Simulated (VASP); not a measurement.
# TaN (Fm-3m) in VASP: single point with LDA

Aim: the single point of TaN with LDA.

Program: VASP 6.6.1. These are calculated values, not measurements. Logs are shortened: lines on timing, memory, paths and dates and some standing lists are left out, and cuts for length are marked.

## (1) The cell of the first run

The structure is cubic, space group Fm-3m (No. 225). Conventional cell: a = 4.348 Å, b = 4.348 Å, c = 4.348 Å, α = 90.00°, β = 90.00°, γ = 90.00°. Within 2.9 Å of Ta (site symmetry m-3m) lie 6 N at 2.17 Å. Within 2.9 Å of N (site symmetry m-3m) lie 6 Ta at 2.17 Å.

## (2) Single point, LDA

INCAR reads:

```
SYSTEM = TaN
PREC = Accurate
ENCUT = 600
EDIFF = 1E-6
ISMEAR = 0
SIGMA = 0.1
LREAL = .False.
LASPH = .True.
NELM = 120
ALGO = Normal
ISIF = 2
LWAVE = .False.
LCHARG = .False.
GGA = CA
NBANDS = 15
GGA_COMPAT = .False.
```

KPOINTS reads:

```
Automatic mesh
0
Gamma
  14 14 14
  0 0 0
```

POSCAR reads:

```
TaN
1.0
    0.0000000000      2.1741751113      2.1741751113
    2.1741751113      0.0000000000      2.1741751113
    2.1741751113      2.1741751113      0.0000000000
Ta N
1 1
Direct
    0.5000000000      0.5000000000      0.5000000000
    0.0000000000      0.0000000000      0.0000000000
```

Potentials or basis: VASP PAW LDA potentials, release 64 (Ta_pv, N).

Started as:

```
cat potpaw_LDA.64/Ta_pv/POTCAR potpaw_LDA.64/N/POTCAR > POTCAR
mpirun -np 1 vasp_std > vasp.out
```

OUTCAR:

```text
SYSTEM = TaN
   PREC = Accurate
   ENCUT = 600
   EDIFF = 1E-6
   ISMEAR = 0
   LREAL = .False.
   LASPH = .True.
   NELM = 120
   ISIF = 2
   GGA = CA

 ion  position               nearest neighbor table
   1  0.500  0.500  0.500-   2 2.17   2 2.17   2 2.17   2 2.17   2 2.17   2 2.17
   2  0.000  0.000  0.000-   1 2.17   1 2.17   1 2.17   1 2.17   1 2.17   1 2.17

  LATTYP: Found a face centered cubic cell.
 ALAT       =     4.3483502226

  Lattice vectors:

 A1 = (   0.0000000000,   2.1741751113,   2.1741751113)
 A2 = (   2.1741751113,   0.0000000000,   2.1741751113)
 A3 = (   2.1741751113,   2.1741751113,   0.0000000000)

Analysis of symmetry for initial positions (statically):
=====================================================================
 Subroutine PRICEL returns:
 Original cell was already a primitive cell.

 Routine SETGRP: Setting up the symmetry group for a
 face centered cubic supercell.

 Subroutine GETGRP returns: Found 48 space group operations
 (whereof 48 operations were pure point group operations)
 out of a pool of 48 trial point group operations.

The static configuration has the point symmetry O_h .

Analysis of symmetry for dynamics (positions and initial velocities):
=====================================================================
 Subroutine PRICEL returns:
 Original cell was already a primitive cell.

 Routine SETGRP: Setting up the symmetry group for a
 face centered cubic supercell.

 Subroutine GETGRP returns: Found 48 space group operations
 (whereof 48 operations were pure point group operations)
 out of a pool of 48 trial point group operations.

The dynamic configuration has the point symmetry O_h .

 Subroutine INISYM returns: Found 48 space group operations
 (whereof 48 operations are pure point group operations),
 and found     1 'primitive' translations

----------------------------------------------------------------------------------------

                                     Primitive cell

  volume of cell :      20.5548

  direct lattice vectors                    reciprocal lattice vectors
     0.000000000  2.174175111  2.174175111    -0.229972277  0.229972277  0.229972277
     2.174175111  0.000000000  2.174175111     0.229972277 -0.229972277  0.229972277
     2.174175111  2.174175111  0.000000000     0.229972277  0.229972277 -0.229972277

  length of vectors
     3.074747929  3.074747929  3.074747929     0.398323667  0.398323667  0.398323667

  position of ions in fractional coordinates (direct lattice)
     0.500000000  0.500000000  0.500000000
     0.000000000  0.000000000  0.000000000

  ion indices of the primitive-cell ions
   primitive index   ion index
                 1           1
                 2           2

----------------------------------------------------------------------------------------

 KPOINTS: Automatic mesh

Automatic generation of k-mesh.
 Grid dimensions read from file:
 generate k-points for:   14   14   14

 Generating k-lattice:

  Cartesian coordinates                     Fractional coordinates (reciprocal lattice)
    -0.016426591  0.016426591  0.016426591     0.071428571  0.000000000  0.000000000
     0.016426591 -0.016426591  0.016426591     0.000000000  0.071428571  0.000000000
     0.016426591  0.016426591 -0.016426591     0.000000000  0.000000000  0.071428571

  Length of vectors
     0.028451691  0.028451691  0.028451691

  Shift w.r.t. Gamma in fractional coordinates (k-lattice)
     0.000000000  0.000000000  0.000000000

 Subroutine IBZKPT returns following result:
 ===========================================

 Found    104 irreducible k-points:

 Following reciprocal coordinates:
            Coordinates               Weight
  0.000000  0.000000  0.000000      1.000000
  0.071429  0.000000  0.000000      8.000000
  0.142857  0.000000  0.000000      8.000000
  0.214286  0.000000  0.000000      8.000000
  0.285714  0.000000  0.000000      8.000000
  0.357143  0.000000  0.000000      8.000000
[... 16 lines left out ...]
  0.214286  0.142857  0.000000     24.000000
  0.285714  0.142857  0.000000     24.000000
 [... further k-points ...]
   k-points           NKPTS =    104   k-points in BZ     NKDIM =    104   number of bands    NBANDS=     15
   number of dos      NEDOS =    301   number of ions     NIONS =      2
   total plane-waves  NPLWV =  21952
   dimension x,y,z NGX =    28 NGY =   28 NGZ =   28
   dimension x,y,z NGXF=    56 NGYF=   56 NGZF=   56
   ions per type =               1   1
   NGX,Y,Z   is equivalent  to a cutoff of  15.14, 15.14, 15.14 a.u.
   NGXF,Y,Z  is equivalent  to a cutoff of  30.28, 30.28, 30.28 a.u.
 SYSTEM =  TaN
   PREC   = accura    normal or accurate (medium, high low for compatibility)
   ISTART =      0    job   : 0-new  1-cont  2-samecut
   ICHARG =      2    charge: 1-file 2-atom 10-const
   ISPIN  =      1    spin polarized calculation?
   LNONCOLLINEAR =      F non collinear calculations
   LSORBIT =      F    spin-orbit coupling
   LASPH  =      T    aspherical Exc in radial PAW
   ENCUT  =  600.0 eV  44.10 Ry    6.64 a.u.   6.14  6.14  6.14*2*pi/ulx,y,z
   NELM   =    120;   NELMIN=  2; NELMDL= -5     # of ELM steps
   EDIFF  = 0.1E-05   stopping-criterion for ELM
   LREAL  =      F    real-space projection
   EDIFFG = 0.1E-04   stopping-criterion for IOM
   NSW    =      0    number of steps for IOM
   IBRION =     -1    ionic relax: 0-MD 1-quasi-New 2-CG
   NFREE  =      0    steps in history (QN), initial steepest desc. (CG)
   ISIF   =      2    stress and relaxation
   ISYM   =      2    0-nonsym 1-usesym 2-fastsym
   POTIM  = 0.5000    time-step for ionic-motion
   TEBEG  =    0.0;   TEEND  =   0.0 temperature during run
   PSTRESS=    0.0 pullay stress
   NELECT =      16.0000    total number of electrons
   NUPDOWN=      -1.0000    fix difference up-down
   EMIN   =  10.00;   EMAX   =-10.00  energy-range for DOS
   EFERMI =   0.00;   METHOD = LEGACY
   ISMEAR =     0;   SIGMA  =   0.10  broadening in eV -4-tet -1-fermi 0-gaus
   EFERMI_NEDOS =   21; number of points for ismear=-14 and -15
   IALGO  =     38    algorithm
   IMIX   =      4    mixing-type and parameters
     AMIX     =   0.40;   BMIX     =  1.00
     AMIX_MAG =   1.60;   BMIX_MAG =  1.00
  volume/ion in A,a.u.               =      10.28        69.36
  Fermi-wavevector in a.u.,A,eV,Ry     =   1.505949  2.845831 30.856419  2.267883
  Thomas-Fermi vector in A             =   2.616731
   LORBIT       =      0    0 simple, 1 ext, 2 COOP (PROOUT), +10 PAW based schemes
   GGA     = CA    functional components
   LHFCALC =     F    Hartree Fock is set to
   AEXX    =    0.0000 exact exchange contribution
   IVDW    =     0    specifies the selected vdW correction
   LEPSILON=     F    determine dielectric tensor
   LRPA    =     F    only Hartree local field effects (RPA)
 non-spin polarized calculation
 Gauss-broadening in eV      SIGMA  =   0.10
  energy-cutoff  :      600.00
  volume of cell :       20.55
 maximum number of plane-waves:       701
 NGX is ok and might be reduce to    28

 number of electron      16.0000001 magnetization

 Free energy of the ion-electron system (eV)
  ---------------------------------------------------
  ext. energy  EPLUGINS =         0.00000000
  ---------------------------------------------------
  free energy    TOTEN  =       -24.14877073 eV

  energy without entropy =      -24.14489668  energy(sigma->0) =      -24.14683370

 E-fermi :   9.7713     XC(G=0): -13.8465

 val. band max:        9.7588932224   @ k =  -0.2857   0.1429   0.0000
 cond. band min:       9.7955671049   @ k =   0.0000   0.0000   0.0000
 fundamental gap:      0.0366738825
 Fermi energy:         9.7713162085

 k-point     1 :       0.0000    0.0000    0.0000
  band No.  band energies     occupation
      1     -25.7066      2.00000
      2     -25.7066      2.00000
      3     -25.7066      2.00000
      4      -9.0919      2.00000
      5       5.9311      2.00000
      6       5.9311      2.00000
      7       5.9311      2.00000
      8       7.5623      2.00000
      9       7.5623      2.00000
     10       7.5623      2.00000
     11       9.7956      0.73163
     12       9.7956      0.73163
     13      11.8240      0.00000
     14      19.2895      0.00000
     15      21.2649      0.00000

 k-point     2 :       0.0714    0.0000    0.0000
  band No.  band energies     occupation
      1     -25.7600      2.00000
      2     -25.7113      2.00000
      3     -25.7113      2.00000
      4      -8.9564      2.00000
      5       5.2717      2.00000
      6       5.4667      2.00000
      7       5.4667      2.00000
      8       7.7737      2.00000
      9       7.7737      2.00000
     10       7.8699      2.00000
     11      10.3344      0.00000
     12      10.3344      0.00000
     13      12.1817      0.00000
     14      19.6894      0.00000
     15      21.2649      0.00000

 k-point     3 :       0.1429    0.0000    0.0000
  band No.  band energies     occupation
      1     -25.9070      2.00000
      2     -25.7245      2.00000
      3     -25.7245      2.00000
      4      -8.5702      2.00000
      5       4.0180      2.00000
      6       4.5833      2.00000
      7       4.5833      2.00000
      8       8.2530      2.00000
      9       8.2530      2.00000
     10       8.2914      2.00000
     11      11.5753      0.00000
     12      11.5753      0.00000
     13      13.0661      0.00000
     14      20.7705      0.00000
     15      21.2647      0.00000
[... 343 lines left out ...]
 k-point    23 :       0.2143    0.1429    0.0000
  band No.  band energies     occupation
      1     -26.0243      2.00000
      2     -25.7987      2.00000
      3     -25.7882      2.00000
      4      -8.0964      2.00000
      5       2.2708      2.00000
      6       4.5281      2.00000
      7       4.7256      2.00000
      8       6.6713      2.00000
      9       9.9322      0.02286
     10      10.0518      0.00007
     11      10.9341      0.00000
     12      12.1647      0.00000
     13      15.7188      0.00000
     14      21.2638      0.00000
     15      22.3695      0.00000

 k-point    24 :       0.2857    0.1429    0.0000
  band No.  band energies     occupation
      1     -26.2040      2.00000
      2     -25.8255      2.00000
      3     -25.8095      2.00000
      4      -7.6087      2.00000
      5       1.5674      2.00000
      6       3.6330      2.00000
      7       4.0776      2.00000
      8       7.1083      2.00000
      9      10.5757      0.00000
     10      10.6863      0.00000
     11      12.2336      0.00000
     12      13.2340      0.00000
     13      16.7543      0.00000
     14      21.2614      0.00000
     15      23.2643      0.00000

 [... further k-points ...]
[... 5 lines left out ...]
  --------------------------------------------------------------------------------------
  -------------------------------------------------------------------------------------
  Total        0.2572838      0.2572838      0.2572838      0.0000000     -0.0000000     -0.0000000
  in kB       20.0543878     20.0543878     20.0543878      0.0000000     -0.0000000     -0.0000000
  external PRESSURE =      20.0543878 kB  Pullay stress =       0.0000000 kB

 VOLUME and BASIS-vectors are now :
 -----------------------------------------------------------------------------
  energy-cutoff  :      600.00
  volume of cell :       20.55
      direct lattice vectors                 reciprocal lattice vectors
     0.000000000  2.174175111  2.174175111    -0.229972277  0.229972277  0.229972277
     2.174175111  0.000000000  2.174175111     0.229972277 -0.229972277  0.229972277
     2.174175111  2.174175111  0.000000000     0.229972277  0.229972277 -0.229972277

 POSITION                                       TOTAL-FORCE (eV/Angst)
 -----------------------------------------------------------------------------------
      2.17418      2.17418      2.17418         0.000000      0.000000     -0.000000
      0.00000      0.00000      0.00000        -0.000000     -0.000000      0.000000
 -----------------------------------------------------------------------------------
    total drift:                                0.000000      0.000000      0.000000

  FREE ENERGIE OF THE ION-ELECTRON SYSTEM (eV)
  ---------------------------------------------------
  free  energy   TOTEN  =       -24.1487707279 eV

  energy  without entropy=      -24.1448966810  energy(sigma->0) =      -24.14683370
```

It took 47 s on 1 thread of Intel Xeon 8481C, shared host; peak memory 0.17 GiB.

Results:

| Property | Result |
| --- | --- |
| Free energy | -24.1488 eV |
| Pressure | 2.0 GPa |
| Band gap on the k mesh | zero (bands 8 and 9 overlap by 4.21 eV) |

Caveat: spin-orbit coupling is left out, which moves the levels of the heavy elements.

The gap in the log of VASP goes by the Fermi energy; the results here count the filled bands.